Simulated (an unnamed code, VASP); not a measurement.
## Two plane-wave programs on WS2

The input INCAR:

```
  PREC = Accurate
  ENCUT = 520
  EDIFF = 1E-7
  ISMEAR = 0
  SIGMA = 0.02
  LREAL = F
  LASPH = T
  NELM = 60
  ALGO = Normal
  ISIF = 2
  LWAVE = F
  LCHARG = F
  LDIPOL = T
  IDIPOL = 3
  DIPOL = 0.5 0.5 0.500
  GGA = CA
  NBANDS = 49
```

File KPOINTS:

```
Automatic mesh
0
Gamma
  12 12 1
```

Contents of POSCAR:

```
WS2
1.0
    3.1530000000      0.0000000000      0.0000000000
   -1.5765000000      2.7305780981      0.0000000000
    0.0000000000      0.0000000000     33.4620000000
S W
6 3
Direct
    0.6666666667      0.3333333333      0.2689618074
    0.6666666667      0.3333333333      0.3628593629
    0.3333333333      0.6666666667      0.4530512223
    0.3333333333      0.6666666667      0.5469487777
    0.6666666667      0.3333333333      0.6371406371
    0.6666666667      0.3333333333      0.7310381926
    0.3333333333      0.6666666667      0.3159105851
    0.6666666667      0.3333333333      0.5000000000
    0.3333333333      0.6666666667      0.6840894149
```

Input for the unnamed code:

```yaml
crystal:
  lattice:
    - [3.153, 0.0, 0.0]
    - [-1.5765, 2.7305780981, 0.0]
    - [0.0, 0.0, 33.462]
  atoms:
    - { symbol: S, position: [0.6666666667, 0.3333333333, 0.2689618074] }
    - { symbol: W, position: [0.3333333333, 0.6666666667, 0.3159105851] }
    - { symbol: S, position: [0.6666666667, 0.3333333333, 0.3628593629] }
    - { symbol: S, position: [0.3333333333, 0.6666666667, 0.4530512223] }
    - { symbol: W, position: [0.6666666667, 0.3333333333, 0.5] }
    - { symbol: S, position: [0.3333333333, 0.6666666667, 0.5469487777] }
    - { symbol: S, position: [0.6666666667, 0.3333333333, 0.6371406371] }
    - { symbol: W, position: [0.3333333333, 0.6666666667, 0.6840894149] }
    - { symbol: S, position: [0.6666666667, 0.3333333333, 0.7310381926] }
  periodic: [true, true, false]
scf:
  occupations: { method: gaussian, width: 0.02 }
  n_extra_bands: 12
output:
  eigenvalues: true
  write_density: true
  write_potential: true
  elf: true
  volumetric_format: npy
kpoints:
  mp_grid: { grid: [12, 12, 1] }
hamiltonian:
  xc: lda
```

Alike in both runs: task single point; functional LDA; k mesh 12 × 12 × 1; occupations gaussian, width 0.02 eV; no spin polarisation.

|  | VASP | unnamed code |
| --- | --- | --- |
| version | VASP 6.6.1 | unnamed code |
| potentials or method | VASP PAW LDA potentials, release 64 (S, W_sv) | scalar-relativistic, plane waves, PAW |
| plane-wave cutoff (eV) | 520 | 420 |
| valence electrons in the cell | 78 | 78 |

The unnamed code gave:

* gap on the k mesh at the Fermi level (eV): 1.14
* least direct gap on the mesh (eV): 1.84

**Question.** Estimate VASP's values.

**Answer.** gap on the k mesh at the Fermi level (eV): 1.15; least direct gap on the mesh (eV): 1.86.

LDA's correlation is that of Perdew and Zunger in VASP and of Perdew and Wang (1992) in the unnamed code. The unnamed code's warnings: slab cell height set, xc potential rough in thin density.

Spin-orbit coupling is off throughout.

Run times:

|  | unnamed code | VASP |
| --- | --- | --- |
| wall time | 12 s | not given |
| run on | 8 threads | 1 core |
| processor | Arm Neoverse V1 | AMD EPYC 9R45 (Zen 5) |
| launch command | `dft run input.yaml --threads 8 --pin off --max-ram 24576MiB --backend cpu --events-out ev --progress --plain --runs-dir out` | `mpirun -np 1 vasp_std > vasp.out` |

Each time is that of a single run on a shared host, so it is rough. A run may also have computed things that aren't shown. The unnamed code was a development build.
